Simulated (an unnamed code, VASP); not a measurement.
# One calculation of AlB2As3, two programs

```
Al B As
1.0
    -2.88493    2.88493    3.47462
     2.88493   -2.88493    3.47462
     2.88493    2.88493   -3.47462
Al B As
1 2 3
Direct
  0.00000 0.00000 0.00000
  0.50000 0.00000 0.50000
  0.00000 0.50000 0.50000
  0.75000 0.25000 0.50000
  0.25000 0.75000 0.50000
  0.50000 0.50000 0.00000
```

Alike in both runs: task relaxation of cell and atoms; functional PBE; k mesh 4 × 4 × 4; occupations gaussian, width 0.1 eV; no spin polarisation.

```csv
,VASP,unnamed code
version,VASP 6.6.1,unnamed code
potentials or method,"VASP PAW PBE potentials, release 64 (Al, B, As)","scalar-relativistic, plane waves, PAW"
plane-wave cutoff (eV),600,420
valence electrons in the cell,24,54
```

|  | VASP | unnamed code | unnamed code less VASP |
| --- | --- | --- | --- |
| gap on the k mesh at the Fermi level, each at its own relaxed structure (eV) | none | none | - |
| relaxed volume (Å³/atom) | 15.05 | 15.06 | +0.009 |
| relaxed length of the cell vector where the two differ most in proportion (Å) | 5.470 | 5.472 | +0.0024 |

A gap of «none» marks a metal or a gap that the smearing closes. VASP's potentials hold 24 valence electrons a cell and the unnamed code's 54, so a difference there can come from the potentials and not from the codes.

The k mesh is coarse, so the values compare programs but aren't converged. Noted on VASP's run: the volume moved by over 15 %.

Time and hardware:

- unnamed code: 55 s of wall time on 1 thread of an Arm Neoverse V1, started by `dft run input.yaml --threads 1 --pin off --max-ram 2560MiB --backend cpu --events-out ev --progress --plain --runs-dir out`.

Each run was timed once on a shared host, so it is rough. The unnamed code's time covers its whole relaxation, of 14 steps. The unnamed code was a development build.
